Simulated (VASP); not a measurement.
# SiN2F6 (Cm) in VASP: single point with PBE

Aim: the single point of SiN2F6 with PBE.

Program: VASP 6.6.1. These are calculated values, not measurements. Logs are shortened: lines on timing, memory, paths and dates and some standing lists are left out, and cuts for length are marked.

## (1) The cell of the first run

It takes space group Cm (No. 8, monoclinic). The conventional cell has a = 7.605 Å, b = 7.605 Å, c = 5.378 Å, α = 90.00°, β = 135.00°, γ = 90.00°. Si (site symmetry m) has 5 F at 1.57 to 1.87 Å within 2.1 Å. Within 2.1 Å of N (site symmetry 1) lie 2 F at 1.56 Å. F (site symmetry 1) has 1 N at 1.56 Å and 1 Si at 1.87 Å within 2.1 Å. F (site symmetry m) has 2 N at 1.56 Å within 2.1 Å. Within 2.1 Å of F (site symmetry m) lie 1 Si at 1.58 Å. Within 2.1 Å of F (site symmetry m) lie 1 Si at 1.57 Å. F (site symmetry m) has 1 Si at 1.57 Å within 2.1 Å.

## (2) Single point, PBE

File INCAR:

```
SYSTEM = SiN2F6
PREC = Accurate
ENCUT = 520
EDIFF = 1E-7
ISMEAR = 0
SIGMA = 0.01
LREAL = .False.
LASPH = .True.
NELM = 100
ALGO = Normal
ISIF = 2
LWAVE = .False.
LCHARG = .False.
GGA = PE
NBANDS = 38
```

File KPOINTS:

```
regular mesh
0
Gamma
  3 3 3
  0 0 0
```

File POSCAR:

```
SiN2F6
1.0
    0.0000000000      3.8025590000      3.8025590000
    3.8025590000      0.0000000000      3.8025590000
    3.8025590000      3.8025590000      0.0000000000
Si N F
1 2 6
Direct
   -0.0846201620      0.0846201620     -0.0649296025
    0.9789812627      0.6560792024      0.6856085640
    0.3439207976      0.0210187373      0.3206690290
    0.6849200256      0.8243949871      0.2105481500
    0.1898361445      0.8101638555      0.3740110332
    0.7358253886      0.2641746114      0.1685750582
    0.1756050129      0.3150799744      0.7198631627
    0.7678161853      0.2321838147      0.6828605362
    0.2077153446      0.7922846554      0.9422410692
```

Potentials or basis: VASP PAW PBE potentials, release 64 (Si, N, F).

Run with:

```
$ cat potpaw_PBE.64/Si/POTCAR potpaw_PBE.64/N/POTCAR potpaw_PBE.64/F/POTCAR > POTCAR
$ mpirun -np 1 vasp_std > vasp.out
```

OUTCAR:

```text
SYSTEM = SiN2F6
   PREC = Accurate
   ENCUT = 520
   EDIFF = 1E-7
   ISMEAR = 0
   LREAL = .False.
   LASPH = .True.
   NELM = 100
   ISIF = 2
   GGA = PE

 ion  position               nearest neighbor table
   1  0.915  0.085  0.935-   8 1.57   9 1.57   6 1.58   4 1.87   7 1.87
   2  0.979  0.656  0.686-   5 1.56   7 1.56
   3  0.344  0.021  0.321-   5 1.56   4 1.56
   4  0.685  0.824  0.211-   3 1.56   1 1.87
   5  0.190  0.810  0.374-   3 1.56   2 1.56
   6  0.736  0.264  0.169-   1 1.58
   7  0.176  0.315  0.720-   2 1.56   1 1.87
   8  0.768  0.232  0.683-   1 1.57
   9  0.208  0.792  0.942-   1 1.57

  LATTYP: Found a face centered cubic cell.
 ALAT       =     7.6051180000

  Lattice vectors:

 A1 = (   0.0000000000,   3.8025590000,   3.8025590000)
 A2 = (   3.8025590000,   0.0000000000,   3.8025590000)
 A3 = (   3.8025590000,   3.8025590000,   0.0000000000)

Analysis of symmetry for initial positions (statically):
=====================================================================
 Subroutine PRICEL returns:
 Original cell was already a primitive cell.

 Routine SETGRP: Setting up the symmetry group for a
 face centered cubic supercell.

 Subroutine GETGRP returns: Found  2 space group operations
 (whereof  2 operations were pure point group operations)
 out of a pool of 48 trial point group operations.

The static configuration has the point symmetry C_1h.

Analysis of symmetry for dynamics (positions and initial velocities):
=====================================================================
 Subroutine PRICEL returns:
 Original cell was already a primitive cell.

 Routine SETGRP: Setting up the symmetry group for a
 face centered cubic supercell.

 Subroutine GETGRP returns: Found  2 space group operations
 (whereof  2 operations were pure point group operations)
 out of a pool of 48 trial point group operations.

The dynamic configuration has the point symmetry C_1h.

 Subroutine INISYM returns: Found  2 space group operations
 (whereof  2 operations are pure point group operations),
 and found     1 'primitive' translations

----------------------------------------------------------------------------------------

                                     Primitive cell

  volume of cell :     109.9659

  direct lattice vectors                    reciprocal lattice vectors
     0.000000000  3.802559000  3.802559000    -0.131490399  0.131490399  0.131490399
     3.802559000  0.000000000  3.802559000     0.131490399 -0.131490399  0.131490399
     3.802559000  3.802559000  0.000000000     0.131490399  0.131490399 -0.131490399

  length of vectors
     5.377630510  5.377630510  5.377630510     0.227748052  0.227748052  0.227748052

  position of ions in fractional coordinates (direct lattice)
     0.915379838  0.084620162  0.935070397
     0.978981263  0.656079202  0.685608564
     0.343920798  0.021018737  0.320669029
     0.684920026  0.824394987  0.210548150
     0.189836144  0.810163856  0.374011033
     0.735825389  0.264174611  0.168575058
     0.175605013  0.315079974  0.719863163
     0.767816185  0.232183815  0.682860536
     0.207715345  0.792284655  0.942241069

  ion indices of the primitive-cell ions
   primitive index   ion index
                 1           1
                 2           2
                 3           3
                 4           4
                 5           5
                 6           6
                 7           7
                 8           8
                 9           9

----------------------------------------------------------------------------------------

 KPOINTS: regular mesh

Automatic generation of k-mesh.
 Grid dimensions read from file:
 generate k-points for:    3    3    3

 Generating k-lattice:

  Cartesian coordinates                     Fractional coordinates (reciprocal lattice)
    -0.043830133  0.043830133  0.043830133     0.333333333  0.000000000  0.000000000
     0.043830133 -0.043830133  0.043830133     0.000000000  0.333333333  0.000000000
     0.043830133  0.043830133 -0.043830133     0.000000000  0.000000000  0.333333333

  Length of vectors
     0.075916017  0.075916017  0.075916017

  Shift w.r.t. Gamma in fractional coordinates (k-lattice)
     0.000000000  0.000000000  0.000000000

 Subroutine IBZKPT returns following result:
 ===========================================

 Found     10 irreducible k-points:

 Following reciprocal coordinates:
            Coordinates               Weight
  0.000000  0.000000  0.000000      1.000000
  0.333333  0.000000  0.000000      4.000000
  0.000000  0.000000  0.333333      4.000000
  0.333333  0.333333  0.000000      2.000000
  0.000000  0.333333  0.333333      2.000000
  0.333333  0.000000  0.333333      2.000000
 -0.333333  0.333333  0.000000      2.000000
  0.000000 -0.333333  0.333333      4.000000
  0.333333  0.000000 -0.333333      4.000000
  0.333333  0.333333 -0.333333      2.000000
   k-points           NKPTS =     10   k-points in BZ     NKDIM =     10   number of bands    NBANDS=     38
   number of dos      NEDOS =    301   number of ions     NIONS =      9
   total plane-waves  NPLWV =  64000
   dimension x,y,z NGX =    40 NGY =   40 NGZ =   40
   dimension x,y,z NGXF=    80 NGYF=   80 NGZF=   80
   ions per type =               1   2   6
   NGX,Y,Z   is equivalent  to a cutoff of  12.37, 12.37, 12.37 a.u.
   NGXF,Y,Z  is equivalent  to a cutoff of  24.73, 24.73, 24.73 a.u.
 SYSTEM =  SiN2F6
   PREC   = accura    normal or accurate (medium, high low for compatibility)
   ISTART =      0    job   : 0-new  1-cont  2-samecut
   ICHARG =      2    charge: 1-file 2-atom 10-const
   ISPIN  =      1    spin polarized calculation?
   LNONCOLLINEAR =      F non collinear calculations
   LSORBIT =      F    spin-orbit coupling
   LASPH  =      T    aspherical Exc in radial PAW
   ENCUT  =  520.0 eV  38.22 Ry    6.18 a.u.  10.00 10.00 10.00*2*pi/ulx,y,z
   NELM   =    100;   NELMIN=  2; NELMDL= -5     # of ELM steps
   EDIFF  = 0.1E-06   stopping-criterion for ELM
   LREAL  =      F    real-space projection
   EDIFFG = 0.1E-05   stopping-criterion for IOM
   NSW    =      0    number of steps for IOM
   IBRION =     -1    ionic relax: 0-MD 1-quasi-New 2-CG
   NFREE  =      0    steps in history (QN), initial steepest desc. (CG)
   ISIF   =      2    stress and relaxation
   ISYM   =      2    0-nonsym 1-usesym 2-fastsym
   POTIM  = 0.5000    time-step for ionic-motion
   TEBEG  =    0.0;   TEEND  =   0.0 temperature during run
   PSTRESS=    0.0 pullay stress
   NELECT =      56.0000    total number of electrons
   NUPDOWN=      -1.0000    fix difference up-down
   EMIN   =  10.00;   EMAX   =-10.00  energy-range for DOS
   EFERMI =   0.00;   METHOD = LEGACY
   ISMEAR =     0;   SIGMA  =   0.01  broadening in eV -4-tet -1-fermi 0-gaus
   EFERMI_NEDOS =   21; number of points for ismear=-14 and -15
   IALGO  =     38    algorithm
   IMIX   =      4    mixing-type and parameters
     AMIX     =   0.40;   BMIX     =  1.00
     AMIX_MAG =   1.60;   BMIX_MAG =  1.00
  volume/ion in A,a.u.               =      12.22        82.45
  Fermi-wavevector in a.u.,A,eV,Ry     =   1.307329  2.470494 23.253840  1.709109
  Thomas-Fermi vector in A             =   2.438071
   LORBIT       =      0    0 simple, 1 ext, 2 COOP (PROOUT), +10 PAW based schemes
   GGA     = PE    functional components
   LHFCALC =     F    Hartree Fock is set to
   AEXX    =    0.0000 exact exchange contribution
   IVDW    =     0    specifies the selected vdW correction
   LEPSILON=     F    determine dielectric tensor
   LRPA    =     F    only Hartree local field effects (RPA)
 non-spin polarized calculation
 Gauss-broadening in eV      SIGMA  =   0.01
  energy-cutoff  :      520.00
  volume of cell :      109.97
 maximum number of plane-waves:      2970
   NGX = 19   NGY = 19   NGZ = 19

 number of electron      56.0000001 magnetization

 Free energy of the ion-electron system (eV)
  ---------------------------------------------------
  ext. energy  EPLUGINS =         0.00000000
  ---------------------------------------------------
  free energy    TOTEN  =       -39.27223255 eV

  energy without entropy =      -39.27223255  energy(sigma->0) =      -39.27223255

 E-fermi :   1.0883     XC(G=0):  -9.0379

 val. band max:        0.9919566681   @ k =   0.3333   0.3333   0.0000
 cond. band min:       2.3679345721   @ k =  -0.3333   0.3333   0.0000
 fundamental gap:      1.3759779040
 Fermi energy:         1.0883297461

 k-point     1 :       0.0000    0.0000    0.0000
  band No.  band energies     occupation
      1     -26.1523      2.00000
      2     -24.9877      2.00000
      3     -24.8866      2.00000
      4     -24.0193      2.00000
      5     -23.8451      2.00000
      6     -23.7620      2.00000
[... 30 lines left out ...]
     37      10.8649      0.00000
     38      12.4185      0.00000

 k-point     2 :       0.3333    0.0000    0.0000
  band No.  band energies     occupation
      1     -26.0763      2.00000
      2     -25.2398      2.00000
      3     -24.6808      2.00000
      4     -24.0567      2.00000
      5     -23.8568      2.00000
      6     -23.7619      2.00000
[... 30 lines left out ...]
     37      11.2850      0.00000
     38      11.8292      0.00000

 k-point     3 :       0.0000    0.0000    0.3333
  band No.  band energies     occupation
      1     -26.0680      2.00000
      2     -25.2433      2.00000
      3     -24.6805      2.00000
      4     -24.0510      2.00000
      5     -23.8445      2.00000
      6     -23.7926      2.00000
[... 30 lines left out ...]
     37      11.1675      0.00000
[... 207 lines left out ...]
 k-point     9 :       0.3333    0.0000   -0.3333
  band No.  band energies     occupation
      1     -26.0230      2.00000
      2     -25.2819      2.00000
      3     -24.7081      2.00000
      4     -24.0620      2.00000
      5     -23.8506      2.00000
      6     -23.7650      2.00000
[... 30 lines left out ...]
     37      11.5286      0.00000
     38      12.0178      0.00000

 k-point    10 :       0.3333    0.3333   -0.3333
  band No.  band energies     occupation
      1     -26.0345      2.00000
      2     -25.1137      2.00000
      3     -24.9204      2.00000
      4     -24.0277      2.00000
      5     -23.8294      2.00000
      6     -23.7693      2.00000
[... 30 lines left out ...]
     37      11.4512      0.00000
     38      11.5786      0.00000

------------------------ aborting loop because EDIFF is reached ----------------------------------------

  FORCE on cell =-STRESS in cart. coord.  units (eV):
  Direction    XX          YY          ZZ          XY          YZ          ZX
  --------------------------------------------------------------------------------------
  -------------------------------------------------------------------------------------
  Total        3.7492685      4.8212822      1.4160162      1.9800683      0.0000000      0.0000000
  in kB       54.6259805     70.2449744     20.6310312     28.8491398      0.0000000      0.0000000
  external PRESSURE =      48.5006620 kB  Pullay stress =       0.0000000 kB

 VOLUME and BASIS-vectors are now :
 -----------------------------------------------------------------------------
  energy-cutoff  :      520.00
  volume of cell :      109.97
      direct lattice vectors                 reciprocal lattice vectors
     0.000000000  3.802559000  3.802559000    -0.131490399  0.131490399  0.131490399
     3.802559000  0.000000000  3.802559000     0.131490399 -0.131490399  0.131490399
     3.802559000  3.802559000  0.000000000     0.131490399  0.131490399 -0.131490399

 POSITION                                       TOTAL-FORCE (eV/Angst)
 -----------------------------------------------------------------------------------
      3.87743      7.03645      3.80256        -0.016929      0.040456      0.000000
      5.10185      6.32970      6.21741         0.108583     -0.045361     -0.028900
      1.29929      2.52714      1.38770         0.108583     -0.045361      0.028900
      3.93543      3.40507      5.73926        -0.073784      0.065356      0.009964
      4.50289      2.14406      3.80256        -0.044392     -0.050822      0.000000
      1.64556      3.43904      3.80256         0.240548      0.032976      0.000000
      3.93543      3.40507      1.86586        -0.073784      0.065356     -0.009964
      3.47951      5.51628      3.80256        -0.068141     -0.248284      0.000000
      6.59564      4.37278      3.80256        -0.180684      0.185684      0.000000
 -----------------------------------------------------------------------------------
    total drift:                                0.000853      0.000783      0.000002

  FREE ENERGIE OF THE ION-ELECTRON SYSTEM (eV)
  ---------------------------------------------------
  free  energy   TOTEN  =       -39.2722325485 eV

  energy  without entropy=      -39.2722325485  energy(sigma->0) =      -39.27223255
```

It took 2.5 min on 1 thread of AMD EPYC, shared host; peak memory 0.21 GiB.

Results:

```
Free energy            : -39.2722 eV
Pressure               : 4.9 GPa
Largest force          : 0.259 eV/Å
Band gap on the k mesh : 1.38 eV (least direct gap 1.41 eV)
```

Forces in eV/Å, atoms in the order of the input:
```
Si  -0.017  0.040  0.000
N    0.109 -0.045 -0.029
N    0.109 -0.045  0.029
F   -0.074  0.065  0.010
F   -0.044 -0.051  0.000
F    0.241  0.033  0.000
F   -0.074  0.065 -0.010
F   -0.068 -0.248  0.000
F   -0.181  0.186  0.000
```

Stress tensor (GPa, compression positive):
```
5.46 2.88 0.00
2.88 7.02 0.00
0.00 0.00 2.06
```

Caveat: the k points lie up to 0.48 Å⁻¹ apart. A k mesh can miss the band edges.
